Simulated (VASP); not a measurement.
Mg108O107 (a cell with a defect): single point with PBEsol

The system is Mg108O107 (a cell with a defect).

```
CELL_PARAMETERS angstrom
12.64321 0.00000 0.00000
0.00000 12.64321 0.00000
0.00000 0.00000 12.64321
ATOMIC_POSITIONS crystal
O 0.16672 0.99985 0.99977
O 0.16686 0.99984 0.33334
O 0.16686 0.99985 0.66619
O 0.16686 0.33342 0.99977
O 0.16742 0.33399 0.33392
O 0.16743 0.33399 0.66563
O 0.16687 0.66627 0.99977
O 0.16743 0.66570 0.33392
O 0.16743 0.66570 0.66562
O 0.49991 0.99985 0.99977
O 0.49991 0.99985 0.33279
O 0.49991 0.99985 0.66675
O 0.49991 0.33286 0.99977
O 0.49991 0.33733 0.33726
O 0.49991 0.33735 0.66228
O 0.49991 0.66683 0.99977
O 0.49991 0.66236 0.33726
O 0.49992 0.66236 0.66228
O 0.83310 0.99985 0.99977
O 0.83295 0.99985 0.33334
O 0.83295 0.99985 0.66619
O 0.83296 0.33342 0.99977
O 0.83239 0.33399 0.33392
O 0.83239 0.33399 0.66562
O 0.83296 0.66627 0.99977
O 0.83239 0.66570 0.33391
O 0.83240 0.66571 0.66563
O 0.99991 0.16665 0.99977
O 0.99991 0.16680 0.33335
O 0.99991 0.16680 0.66619
O 0.99991 0.49985 0.99977
O 0.99991 0.49985 0.33279
O 0.99991 0.49985 0.66675
O 0.99991 0.83304 0.99977
O 0.99991 0.83289 0.33334
O 0.99991 0.83289 0.66619
O 0.33348 0.16680 0.99977
O 0.33405 0.16736 0.33391
O 0.33405 0.16737 0.66563
O 0.33293 0.49984 0.99977
O 0.33741 0.49984 0.33727
O 0.33741 0.49985 0.66227
O 0.33348 0.83289 0.99977
O 0.33405 0.83233 0.33391
O 0.33405 0.83233 0.66563
O 0.66633 0.16680 0.99977
O 0.66577 0.16736 0.33392
O 0.66577 0.16736 0.66563
O 0.66689 0.49985 0.99977
O 0.66241 0.49985 0.33726
O 0.66242 0.49985 0.66227
O 0.66634 0.83289 0.99977
O 0.66577 0.83233 0.33391
O 0.66577 0.83233 0.66563
O 0.99991 0.99985 0.16658
O 0.99991 0.99985 0.49977
O 0.99991 0.99985 0.83296
O 0.99991 0.33342 0.16673
O 0.99991 0.33287 0.49977
O 0.99991 0.33342 0.83281
O 0.99991 0.66627 0.16673
O 0.99991 0.66683 0.49976
O 0.99991 0.66627 0.83281
O 0.33348 0.99985 0.16673
O 0.33292 0.99984 0.49977
O 0.33348 0.99985 0.83281
O 0.33405 0.33399 0.16729
O 0.33740 0.33734 0.49977
O 0.33405 0.33399 0.83225
O 0.33405 0.66570 0.16729
O 0.33741 0.66235 0.49977
O 0.33405 0.66570 0.83225
O 0.66633 0.99985 0.16673
O 0.66689 0.99985 0.49977
O 0.66633 0.99985 0.83281
O 0.66577 0.33399 0.16729
O 0.66241 0.33735 0.49977
O 0.66577 0.33399 0.83225
O 0.66577 0.66570 0.16729
O 0.66242 0.66236 0.49977
O 0.66577 0.66571 0.83226
O 0.16691 0.16685 0.16678
O 0.16727 0.16722 0.49977
O 0.16691 0.16685 0.83277
O 0.16728 0.49985 0.16714
O 0.16313 0.49985 0.49977
O 0.16728 0.49985 0.83240
O 0.16692 0.83284 0.16677
O 0.16728 0.83248 0.49977
O 0.16692 0.83284 0.83276
O 0.49991 0.16721 0.16714
O 0.49990 0.16307 0.49977
O 0.49991 0.16721 0.83240
O 0.49991 0.49984 0.16300
O 0.49991 0.49985 0.83654
O 0.49991 0.83248 0.16713
O 0.49991 0.83662 0.49976
O 0.49991 0.83248 0.83241
O 0.83291 0.16685 0.16678
O 0.83254 0.16721 0.49977
O 0.83291 0.16685 0.83276
O 0.83254 0.49985 0.16714
O 0.83668 0.49986 0.49977
O 0.83255 0.49985 0.83240
O 0.83291 0.83284 0.16677
O 0.83254 0.83248 0.49977
O 0.83291 0.83285 0.83277
Mg 0.99991 0.99985 0.99977
Mg 0.99992 0.99984 0.33281
Mg 0.99991 0.99984 0.66673
Mg 0.99991 0.33288 0.99977
Mg 0.99991 0.33283 0.33275
Mg 0.99990 0.33283 0.66679
Mg 0.99991 0.66681 0.99977
Mg 0.99991 0.66687 0.33276
Mg 0.99990 0.66686 0.66679
Mg 0.33294 0.99986 0.99977
Mg 0.33290 0.99984 0.33276
Mg 0.33289 0.99984 0.66678
Mg 0.33289 0.33283 0.99977
Mg 0.33312 0.33306 0.33299
Mg 0.33312 0.33306 0.66655
Mg 0.33289 0.66686 0.99977
Mg 0.33313 0.66663 0.33299
Mg 0.33313 0.66663 0.66655
Mg 0.66688 0.99985 0.99977
Mg 0.66692 0.99985 0.33275
Mg 0.66693 0.99984 0.66679
Mg 0.66692 0.33283 0.99977
Mg 0.66669 0.33306 0.33298
Mg 0.66669 0.33306 0.66655
Mg 0.66692 0.66686 0.99977
Mg 0.66670 0.66663 0.33298
Mg 0.66670 0.66664 0.66656
Mg 0.16644 0.16638 0.99977
Mg 0.16643 0.16636 0.33274
Mg 0.16643 0.16636 0.66680
Mg 0.16607 0.49984 0.99977
Mg 0.16430 0.49985 0.33168
Mg 0.16429 0.49985 0.66786
Mg 0.16644 0.83332 0.99977
Mg 0.16643 0.83332 0.33273
Mg 0.16642 0.83332 0.66681
Mg 0.49991 0.16601 0.99977
Mg 0.49991 0.16425 0.33168
Mg 0.49991 0.16423 0.66786
Mg 0.49990 0.49985 0.99977
Mg 0.49990 0.49985 0.31790
Mg 0.49991 0.49985 0.68163
Mg 0.49991 0.83369 0.99977
Mg 0.49991 0.83545 0.33167
Mg 0.49991 0.83545 0.66787
Mg 0.83339 0.16638 0.99977
Mg 0.83339 0.16636 0.33273
Mg 0.83339 0.16636 0.66680
Mg 0.83375 0.49984 0.99978
Mg 0.83552 0.49985 0.33168
Mg 0.83551 0.49985 0.66786
Mg 0.83338 0.83332 0.99978
Mg 0.83339 0.83333 0.33273
Mg 0.83339 0.83333 0.66681
Mg 0.16644 0.99985 0.16631
Mg 0.16607 0.99984 0.49977
Mg 0.16644 0.99985 0.83323
Mg 0.16643 0.33281 0.16629
Mg 0.16430 0.33176 0.49977
Mg 0.16643 0.33281 0.83324
Mg 0.16643 0.66688 0.16629
Mg 0.16429 0.66794 0.49977
Mg 0.16642 0.66688 0.83325
Mg 0.49990 0.99985 0.16593
Mg 0.49991 0.99984 0.49977
Mg 0.49991 0.99984 0.83361
Mg 0.49991 0.33175 0.16417
Mg 0.49991 0.31798 0.49977
Mg 0.49991 0.33176 0.83536
Mg 0.49991 0.66794 0.16416
Mg 0.49991 0.68172 0.49977
Mg 0.49991 0.66794 0.83538
Mg 0.83339 0.99985 0.16630
Mg 0.83375 0.99985 0.49977
Mg 0.83339 0.99985 0.83324
Mg 0.83339 0.33281 0.16629
Mg 0.83552 0.33175 0.49977
Mg 0.83339 0.33281 0.83325
Mg 0.83339 0.66689 0.16629
Mg 0.83551 0.66794 0.49977
Mg 0.83339 0.66689 0.83326
Mg 0.99992 0.16637 0.16631
Mg 0.99991 0.16600 0.49977
Mg 0.99991 0.16637 0.83324
Mg 0.99991 0.49985 0.16593
Mg 0.99990 0.49984 0.49977
Mg 0.99990 0.49985 0.83361
Mg 0.99991 0.83332 0.16630
Mg 0.99990 0.83369 0.49977
Mg 0.99991 0.83332 0.83324
Mg 0.33287 0.16637 0.16629
Mg 0.33182 0.16424 0.49977
Mg 0.33287 0.16637 0.83324
Mg 0.33182 0.49984 0.16417
Mg 0.31804 0.49985 0.49977
Mg 0.33182 0.49985 0.83537
Mg 0.33287 0.83333 0.16629
Mg 0.33182 0.83544 0.49977
Mg 0.33287 0.83333 0.83326
Mg 0.66695 0.16636 0.16628
Mg 0.66800 0.16423 0.49977
Mg 0.66695 0.16636 0.83325
Mg 0.66800 0.49985 0.16417
Mg 0.68178 0.49985 0.49977
Mg 0.66800 0.49985 0.83538
Mg 0.66694 0.83334 0.16628
Mg 0.66800 0.83546 0.49977
Mg 0.66695 0.83333 0.83327
```

```
Program                : VASP 6.6.1
Task                   : single point
Functional             : PBEsol
Potentials or basis    : VASP PAW PBE potentials, release 64 (O, Mg)
Cutoff                 : 520 eV
k mesh                 : 1 × 1 × 1
Occupations            : fermi-dirac, width 0.05 eV
Spin                   : no spin polarisation
Dipole correction      : no
Charge                 : 2
Further INCAR settings : LREAL = Auto; ALGO = Normal; EDIFF = 1e-06; NBANDS = 542; NELECT = 856.0
```

- Largest force: 0.013 eV/Å

Levels at points of the mesh, in eV from the Fermi level:
| k point | band 426 | band 427 | band 428 | band 429 | band 430 | band 431 |
| --- | --- | --- | --- | --- | --- | --- |
| (0.00, 0.00, 0.00) | -1.23 | -1.23 | -1.23 | 1.18 | 3.54 | 4.98 |

It took 6.1 min on 1 × NVIDIA H100 80GB with 1 thread of AMD EPYC 7R13 Processor (Zen 3), on a shared host, peak memory 2.2 GiB.

Caveat: the k points lie up to 0.50 Å⁻¹ apart; the cell carries a net charge on a neutralising background, which shifts energy and pressure; the cell is charged against a uniform background, so pressure and absolute levels hang on convention; the PAW data sets were made with another functional, which shifts forces and pressure a little.
